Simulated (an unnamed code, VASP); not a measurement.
**Two plane-wave programs on P**

```
CELL_PARAMETERS angstrom
3.34813 0.00000 0.00000
0.00000 35.54068 0.00000
0.00000 0.00000 4.72293
ATOMIC_POSITIONS crystal
P 0.50000 0.97026 0.90785
P 0.50000 0.02974 0.09215
P 0.00000 0.02974 0.40785
P 0.00000 0.97026 0.59215
```

Alike in both runs: task single point; functional PBEsol; k mesh 8 × 1 × 6; occupations fermi-dirac, width 0.05 eV; no spin polarisation.

|  | VASP | unnamed code |
| --- | --- | --- |
| version | VASP 6.6.1 | unnamed code |
| potentials or method | VASP PAW PBE potentials, release 64 (P) | unnamed-code PAW |
| plane-wave cutoff (eV) | 520 | 420 |
| valence electrons in the cell | 20 | 20 |

```tsv
	VASP	unnamed code	unnamed code less VASP
gap on the k mesh at the Fermi level (eV)	0.93	0.92	-0.016
least direct gap on the mesh (eV)	0.93	0.92	-0.016
rms of the force components (eV/Å)	0.185	0.175	-0.0092
```

VASP's potentials were made for PBE, not for PBEsol. Atom by atom the forces differ by 0.011 eV/Å (rms over components). The functional is the same, so the differences come from potentials, cutoffs and numerics.

How long it took:

|  | VASP | unnamed code |
| --- | --- | --- |
| wall time | not given | 8.9 s |
| run on | 1 core | 2 threads |
| processor | Intel Xeon 6975P-C (Granite Rapids) | Arm Neoverse N1 |
| launch command | `mpirun -np 1 vasp_std > vasp.out` | `dft run input.yaml --threads 2 --pin off --max-ram 5632MiB --backend cpu --events-out ev --progress --plain --runs-dir out` |

Each run was timed once on a host shared with other jobs, which can slow it. A time includes anything else that the run computed. The unnamed code was a development build. These times show the scale of the cost.
